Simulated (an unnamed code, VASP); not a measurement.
## I in VASP and in the unnamed code

The input POSCAR:

```
I
1.0
   -1.6785634877      1.6785634877      4.1700439662
    1.6785634877     -1.6785634877      4.1700439662
    1.6785634877      1.6785634877     -4.1700439662
I
1
Direct
    0.0000000000      0.0000000000      0.0000000000
```

The input INCAR.step1:

```
  ALGO = Normal
  EDIFF = 1E-4
  ENCUT = 520
  GGA = PE
  ISMEAR = 0
  LASPH = T
  LCHARG = F
  LREAL = F
  LWAVE = T
  NBANDS = 10
  NELM = 100
  PREC = Accurate
  SIGMA = 0.1
```

File INCAR.step2:

```
  ALGO = Normal
  EDIFF = 1E-6
  ENCUT = 520
  ISIF = 2
  ISMEAR = 0
  ISTART = 1
  LASPH = T
  LCHARG = F
  LMIXTAU = T
  LREAL = F
  LWAVE = F
  METAGGA = R2SCAN
  NBANDS = 10
  NELM = 100
  PREC = Accurate
  SIGMA = 0.1
```

KPOINTS

```
k-points
0
Gamma
  18 18 18
```

Input for the unnamed code:

```yaml
crystal:
  lattice:
    - [-1.6785634877, 1.6785634877, 4.1700439662]
    - [1.6785634877, -1.6785634877, 4.1700439662]
    - [1.6785634877, 1.6785634877, -4.1700439662]
  atoms:
    - { symbol: I, position: [0.0, 0.0, 0.0] }
basis:
  ecutwfc: 500
kpoints:
  mp_grid: { grid: [18, 18, 18] }
hamiltonian:
  xc: r2scan
scf:
  occupations: { method: gaussian, width: 0.1 }
output:
  forces: true
  stress: true
  eigenvalues: true
  populations: true
```

Alike in both runs: task single point; functional r2SCAN; k mesh 18 × 18 × 18; occupations gaussian, width 0.1 eV; no spin polarisation.

|  | VASP | unnamed code |
| --- | --- | --- |
| version | VASP 6.6.1 | unnamed code |
| potentials or method | VASP PAW PBE potentials, release 64 (I) | scalar-relativistic, plane waves, PAW |
| plane-wave cutoff (eV) | 520 | 500 |
| valence electrons in the cell | 7 | 17 |

```csv
,VASP,unnamed code,unnamed code less VASP
gap on the k mesh at the Fermi level (eV),none,none,-
pressure (GPa),-2.4,-2.3,+0.03
"traceless stress, the component that is largest in VASP (GPa)",1.91,1.88,-0.021
```

VASP's potentials were made for PBE, not for r2SCAN. A gap of «none» marks a metal or a gap that the smearing closes. VASP's potentials hold 7 valence electrons a cell and the unnamed code's 17, so a difference there can come from the potentials and not from the codes.

Spin-orbit coupling is off throughout.

Run times:

- unnamed code: 70 s of wall time on 1 thread of an Arm Neoverse N1, started by `dft run input.yaml --threads 1 --pin off --max-ram 1331MiB --backend cpu --events-out ev --progress --plain --runs-dir out`.

Each time is that of a single run on a shared host, so it is rough. A run may also have computed things that aren't shown. The unnamed code was a development build.
